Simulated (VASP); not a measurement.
# PbI7 (Fm-3m) in VASP: a series of runs

The runs below take PbI7 through single point, relaxation of cell and atoms, with PBE.

All numbers are computed with VASP 6.6.1; they aren't measurements. Logs are shortened: lines on timing, memory, paths and dates and some standing lists are left out, and cuts for length are marked.

### 1 The cell of the first run

The structure is cubic, space group Fm-3m (No. 225). Conventional cell: a = 10.467 Å, b = 10.467 Å, c = 10.467 Å, α = 90.00°, β = 90.00°, γ = 90.00°. Within 4.9 Å of Pb (site symmetry m-3m) lie 12 I at 3.70 Å. Within 4.9 Å of I (site symmetry m-3m) lie 12 I at 3.70 Å. Within 4.9 Å of I (site symmetry mmm) lie 2 Pb at 3.70 Å and 10 I at 3.70 Å.

The cell was generated, and may not be a known phase.

### 2 Single point, PBE

The input, INCAR:

```
  PREC = Accurate
  ENCUT = 520
  EDIFF = 1E-7
  ISMEAR = 0
  SIGMA = 0.1
  LREAL = F
  LASPH = T
  NELM = 60
  ALGO = Normal
  ISIF = 2
  LWAVE = F
  LCHARG = F
  GGA = PE
  NBANDS = 42
```

The input, KPOINTS:

```
regular mesh
0
Gamma
  6 6 6
```

The input, POSCAR:

```
PbI7
1.0
    0.0000000000      5.2332589522      5.2332589522
    5.2332589522      0.0000000000      5.2332589522
    5.2332589522      5.2332589522      0.0000000000
Pb I
1 7
Direct
    0.0000000000      0.0000000000      0.0000000000
    0.5000000000      0.5000000000      0.5000000000
    0.0000000000      0.5000000000      0.0000000000
    0.5000000000      0.0000000000      0.0000000000
    0.0000000000      0.5000000000      0.5000000000
    0.5000000000      0.0000000000      0.5000000000
    0.0000000000      0.0000000000      0.5000000000
    0.5000000000      0.5000000000      0.0000000000
```

Potentials or basis: VASP PAW PBE potentials, release 64 (Pb_d, I).

Run with:

```console
$ cat potpaw_PBE.64/Pb_d/POTCAR potpaw_PBE.64/I/POTCAR > POTCAR
$ mpirun -np 1 vasp_std > vasp.out
```

OUTCAR:

```text
PREC = Accurate
   ENCUT = 520
   EDIFF = 1E-7
   ISMEAR = 0
   LREAL = F
   LASPH = T
   NELM = 60
   ISIF = 2
   GGA = PE

 ion  position               nearest neighbor table
   1  0.000  0.000  0.000-   3 3.70   4 3.70   7 3.70   5 3.70   6 3.70   7 3.70   3 3.70   5 3.70
                             8 3.70   4 3.70   6 3.70   8 3.70
   2  0.500  0.500  0.500-
   3  0.000  0.500  0.000-   1 3.70   1 3.70
   4  0.500  0.000  0.000-   1 3.70   1 3.70
   5  0.000  0.500  0.500-   1 3.70   1 3.70
   6  0.500  0.000  0.500-   1 3.70   1 3.70
   7  0.000  0.000  0.500-   1 3.70   1 3.70
   8  0.500  0.500  0.000-   1 3.70   1 3.70

  LATTYP: Found a face centered cubic cell.
 ALAT       =    10.4665179044

  Lattice vectors:

 A1 = (   0.0000000000,   5.2332589522,   5.2332589522)
 A2 = (   5.2332589522,   0.0000000000,   5.2332589522)
 A3 = (   5.2332589522,   5.2332589522,   0.0000000000)

Analysis of symmetry for initial positions (statically):
=====================================================================
 Subroutine PRICEL returns:
 Original cell was already a primitive cell.

 Routine SETGRP: Setting up the symmetry group for a
 face centered cubic supercell.

 Subroutine GETGRP returns: Found 48 space group operations
 (whereof 48 operations were pure point group operations)
 out of a pool of 48 trial point group operations.

The static configuration has the point symmetry O_h .

Analysis of symmetry for dynamics (positions and initial velocities):
=====================================================================
 Subroutine PRICEL returns:
 Original cell was already a primitive cell.

 Routine SETGRP: Setting up the symmetry group for a
 face centered cubic supercell.

 Subroutine GETGRP returns: Found 48 space group operations
 (whereof 48 operations were pure point group operations)
 out of a pool of 48 trial point group operations.

The dynamic configuration has the point symmetry O_h .

 Subroutine INISYM returns: Found 48 space group operations
 (whereof 48 operations are pure point group operations),
 and found     1 'primitive' translations

----------------------------------------------------------------------------------------

                                     Primitive cell

  volume of cell :     286.6465

[... 94 lines left out ...]
   NSW    =      0    number of steps for IOM
   IBRION =     -1    ionic relax: 0-MD 1-quasi-New 2-CG
   NFREE  =      0    steps in history (QN), initial steepest desc. (CG)
   ISIF   =      2    stress and relaxation
   ISYM   =      2    0-nonsym 1-usesym 2-fastsym
   POTIM  = 0.5000    time-step for ionic-motion
   TEBEG  =    0.0;   TEEND  =   0.0 temperature during run
   PSTRESS=    0.0 pullay stress
   NELECT =      63.0000    total number of electrons
   NUPDOWN=      -1.0000    fix difference up-down
   EMIN   =  10.00;   EMAX   =-10.00  energy-range for DOS
   EFERMI =   0.00;   METHOD = LEGACY
   ISMEAR =     0;   SIGMA  =   0.10  broadening in eV -4-tet -1-fermi 0-gaus
   EFERMI_NEDOS =   21; number of points for ismear=-14 and -15
   IALGO  =     38    algorithm
   IMIX   =      4    mixing-type and parameters
     AMIX     =   0.40;   BMIX     =  1.00
     AMIX_MAG =   1.60;   BMIX_MAG =  1.00
  volume/ion in A,a.u.               =      35.83       241.80
  Fermi-wavevector in a.u.,A,eV,Ry     =   0.987960  1.866974 13.280176  0.976065
  Thomas-Fermi vector in A             =   2.119452
   LORBIT       =      0    0 simple, 1 ext, 2 COOP (PROOUT), +10 PAW based schemes
   GGA     = PE    functional components
   LHFCALC =     F    Hartree Fock is set to
   AEXX    =    0.0000 exact exchange contribution
   IVDW    =     0    specifies the selected vdW correction
   LEPSILON=     F    determine dielectric tensor
   LRPA    =     F    only Hartree local field effects (RPA)
 non-spin polarized calculation
 Gauss-broadening in eV      SIGMA  =   0.10
  energy-cutoff  :      520.00
  volume of cell :      286.65
 maximum number of plane-waves:      7768
   NGX = 27   NGY = 27   NGZ = 27

 number of electron      62.9999998 magnetization

 Free energy of the ion-electron system (eV)
  ---------------------------------------------------
  ext. energy  EPLUGINS =         0.00000000
  ---------------------------------------------------
  free energy    TOTEN  =       -12.40134026 eV

  energy without entropy =      -12.34413617  energy(sigma->0) =      -12.37273821

 E-fermi :   4.5056     XC(G=0):  -9.0332

 val. band max:        4.5051286775   @ k =  -0.1667   0.1667   0.0000
 cond. band min:       4.5520693440   @ k =   0.1667   0.0000   0.0000
 fundamental gap:      0.0469406666
 Fermi energy:         4.5055554407

 k-point     1 :       0.0000    0.0000    0.0000
  band No.  band energies     occupation
      1     -13.2243      2.00000
      2     -13.2243      2.00000
      3     -13.2243      2.00000
      4     -13.2234      2.00000
      5     -13.2234      2.00000
      6      -8.7102      2.00000
[... 709 lines left out ...]
     41      11.7114      0.00000
     42      11.8849      0.00000

------------------------ aborting loop because EDIFF is reached ----------------------------------------

  FORCE on cell =-STRESS in cart. coord.  units (eV):
  Direction    XX          YY          ZZ          XY          YZ          ZX
  --------------------------------------------------------------------------------------
  -------------------------------------------------------------------------------------
  Total       -0.0627558     -0.0627558     -0.0627558      0.0000000      0.0000000      0.0000000
  in kB       -0.3507661     -0.3507661     -0.3507661      0.0000000      0.0000000      0.0000000
  external PRESSURE =      -0.3507661 kB  Pullay stress =       0.0000000 kB

 VOLUME and BASIS-vectors are now :
 -----------------------------------------------------------------------------
  energy-cutoff  :      520.00
  volume of cell :      286.65
      direct lattice vectors                 reciprocal lattice vectors
     0.000000000  5.233258952  5.233258952    -0.095542759  0.095542759  0.095542759
     5.233258952  0.000000000  5.233258952     0.095542759 -0.095542759  0.095542759
     5.233258952  5.233258952  0.000000000     0.095542759  0.095542759 -0.095542759

 POSITION                                       TOTAL-FORCE (eV/Angst)
 -----------------------------------------------------------------------------------
      0.00000      0.00000      0.00000         0.000000      0.000000     -0.000000
      5.23326      5.23326      5.23326         0.000000     -0.000000      0.000000
      2.61663      0.00000      2.61663         0.000000     -0.000000     -0.000000
      0.00000      2.61663      2.61663         0.000000      0.000000      0.000000
      5.23326      2.61663      2.61663         0.000000      0.000000     -0.000000
      2.61663      5.23326      2.61663         0.000000     -0.000000      0.000000
      2.61663      2.61663      0.00000        -0.000000     -0.000000      0.000000
      2.61663      2.61663      5.23326         0.000000     -0.000000      0.000000
 -----------------------------------------------------------------------------------
    total drift:                                0.000000      0.000000     -0.000000

  FREE ENERGIE OF THE ION-ELECTRON SYSTEM (eV)
  ---------------------------------------------------
  free  energy   TOTEN  =       -12.4013402578 eV

  energy  without entropy=      -12.3441361666  energy(sigma->0) =      -12.37273821
```

OSZICAR:

```text
N       E                     dE             d eps       ncg     rms          rms(c)
DAV:   1     0.474815758551E+03    0.47482E+03   -0.24502E+04  1344   0.128E+03
DAV:   2     0.374788156638E+02   -0.43734E+03   -0.41567E+03  1672   0.269E+02
DAV:   3    -0.108526909140E+02   -0.48332E+02   -0.47076E+02  1566   0.987E+01
DAV:   4    -0.129522227668E+02   -0.20995E+01   -0.20864E+01  1848   0.246E+01
DAV:   5    -0.130080680364E+02   -0.55845E-01   -0.55828E-01  1754   0.379E+00    0.830E+00
DAV:   6    -0.125341103319E+02    0.47396E+00   -0.33803E-01  1712   0.371E+00    0.535E+00
DAV:   7    -0.124338289217E+02    0.10028E+00   -0.40962E-01  1704   0.318E+00    0.145E+00
DAV:   8    -0.124075579377E+02    0.26271E-01   -0.77438E-02  1538   0.132E+00    0.475E-01
DAV:   9    -0.124025373390E+02    0.50206E-02   -0.39111E-02  1736   0.131E+00    0.398E-01
DAV:  10    -0.124012835810E+02    0.12538E-02   -0.43889E-03  1588   0.401E-01    0.201E-01
DAV:  11    -0.124014745165E+02   -0.19094E-03   -0.25231E-04  1604   0.788E-02    0.978E-02
DAV:  12    -0.124013368751E+02    0.13764E-03   -0.43360E-04  1756   0.136E-01    0.161E-02
DAV:  13    -0.124013399682E+02   -0.30931E-05   -0.42568E-05  1522   0.319E-02    0.156E-02
DAV:  14    -0.124013401966E+02   -0.22838E-06   -0.29383E-06  1812   0.815E-03    0.800E-03
DAV:  15    -0.124013402578E+02   -0.61194E-07   -0.66635E-07  1422   0.371E-03
   1 F= -.12401340E+02 E0= -.12372738E+02  d E =-.572041E-01
```

stdout:

```text
POSCAR found type information on POSCAR PbI
 POSCAR found :  2 types and       8 ions
 scaLAPACK will be used
 LDA part: xc-table for (Slater+PW92), standard interpolation
 POSCAR, INCAR and KPOINTS ok, starting setup
 FFT: planning ... GRIDC
 FFT: planning ... GRID_SOFT
 FFT: planning ... GRID
 WAVECAR not read
 entering main loop
```

It took 2.6 min on 1 thread of Intel Xeon 6975P-C (Granite Rapids), shared host; peak memory 0.48 GiB.

Results:

| Item | Value |
| --- | --- |
| Free energy | -12.4013 eV |
| Pressure | 0.0 GPa |
| Band gap on the k mesh | zero (an odd number of electrons rules out a gap without spin polarisation) |

Caveat: spin-orbit coupling is left out, which moves the levels of the heavy elements; an odd number of electrons without spin polarisation forces a metal; a magnetic or distorted state may lie lower.

(Part 1 of 2 ends here.)

The gap in the log of VASP goes by the Fermi energy; the results here count the filled bands.